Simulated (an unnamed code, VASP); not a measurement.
## ReI4: VASP beside the unnamed code

```xyz
5
Lattice="-3.6177 3.6177 3.6177 3.6177 -3.6177 3.6177 3.6177 3.6177 -3.6177" Properties=species:S:1:pos:R:3 pbc="T T T"
Re    0.0000    0.0000    0.0000
I     1.8089    1.8089    1.8089
I    -1.8089    1.8089    1.8089
I     1.8089    1.8089   -1.8089
I     1.8089   -1.8089    1.8089
```

Change from the starting cell: species swapped into the Hg4Pt type (Im-3m, No. 229).

Alike in both runs: task single point; functional PBE; k mesh 4 × 4 × 4; occupations gaussian, width 0.1 eV; collinear spin.

|  | VASP | unnamed code |
| --- | --- | --- |
| version | VASP 6.6.1 | unnamed code |
| potentials or method | VASP PAW PBE potentials, release 64 (Re, I) | scalar-relativistic, plane waves, PAW |
| plane-wave cutoff (eV) | 500 | 420 |
| valence electrons in the cell | 35 | 83 |

The unnamed code gave:

```
gap on the k mesh at the Fermi level (eV)                     : none
pressure (GPa)                                                : -1.5
net moment per atom (μB)                                      : 0.73
size of the moment on the site where the two differ most (μB) : 3.17
```

What did VASP give for the same quantities?

gap on the k mesh at the Fermi level (eV): none; pressure (GPa): -1.6; net moment per atom (μB): 0.72; size of the moment on the site where the two differ most (μB): 3.23.

Site moments also hang on the region over which each program counts them. A gap of «none» marks a metal or a gap that the smearing closes. VASP's potentials hold 35 valence electrons a cell and the unnamed code's 83, so a difference there can come from the potentials and not from the codes.

Neither program's run includes spin-orbit coupling.

Cost of the runs:

|  | VASP | unnamed code |
| --- | --- | --- |
| wall time | not given | 90 s |
| run on | 4 cores (one MPI rank each) | 1 thread |
| processor | Intel Xeon Platinum 8259CL (Skylake/Cascade Lake) | Arm Neoverse V1 |
| launch command | `mpirun -np 4 vasp_std > vasp.out` | `dft run input.yaml --threads 1 --pin off --max-ram 2048MiB --backend cpu --events-out ev --progress --plain --runs-dir out` |

Each time is that of a single run on a shared host, so it is rough. A run may also have computed things that aren't shown. The unnamed code was a development build.
